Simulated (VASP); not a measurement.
Input of a VASP 6.6.1 run:

POSCAR

```
SbMo
1.0
    3.3001185974      0.0000000000      0.0000000000
    0.0000000000      3.3001185974      0.0000000000
    0.0000000000      0.0000000000      3.3131347906
Sb Mo
1 1
Direct
    0.5000000000      0.5000000000      0.5000000000
    0.0000000000      0.0000000000      0.0000000000
```

Contents of INCAR.step1:

```
SYSTEM = SbMo
PREC = Accurate
ENCUT = 550
ISMEAR = 0
SIGMA = 0.1
LREAL = .False.
LASPH = .True.
NELM = 120
NBANDS = 16
GGA = PE
ALGO = Normal
EDIFF = 1E-5
LWAVE = .True.
LCHARG = .False.
GGA_COMPAT = .False.
```

The input INCAR.step2:

```
SYSTEM = SbMo
PREC = Accurate
ENCUT = 550
EDIFF = 1E-6
ISMEAR = 0
SIGMA = 0.1
LREAL = .False.
LASPH = .True.
NELM = 120
ALGO = Normal
ISIF = 2
LWAVE = .False.
LCHARG = .True.
METAGGA = R2SCAN
LMIXTAU = .True.
LELF = .True.
LVHAR = .True.
NBANDS = 16
ISTART = 1
GGA_COMPAT = .False.
```

Contents of KPOINTS:

```
Automatic mesh
0
Gamma
  6 6 4
  0 0 0
```

Potentials or basis: VASP PAW PBE potentials, release 64 (Sb, Mo_sv).

Command:

```console
$ cat potpaw_PBE.64/Sb/POTCAR potpaw_PBE.64/Mo_sv/POTCAR > POTCAR
$ cp INCAR.step1 INCAR
$ mpirun -np 1 vasp_std > vasp.out
$ cp INCAR.step2 INCAR
$ mpirun -np 1 vasp_std > vasp.out
```

**Question.** What does it give for the pressure?

**Answer.** 0.1 GPa.

**Question.** Predict the band gap on the k mesh.

**Answer.** Zero (an odd number of electrons rules out a gap without spin polarisation).

Stress tensor (GPa, compression positive):
```
 0.26  0.00  0.00
 0.00  0.26  0.00
 0.00  0.00 -0.13
```

Caveat: the k points lie up to 0.47 Å⁻¹ apart, too coarse for converged energies and pressures of a metal; the PAW data sets were made with another functional, which shifts forces and pressure a little; spin-orbit coupling is left out, which moves the levels of the heavy elements; an odd number of electrons without spin polarisation forces a metal; a magnetic or distorted state may lie lower.

The r2SCAN single point behind this (2 atoms in its input) needed 63 s (wall time) on one MPI rank of Intel Xeon 8481C. The host was shared with other jobs.
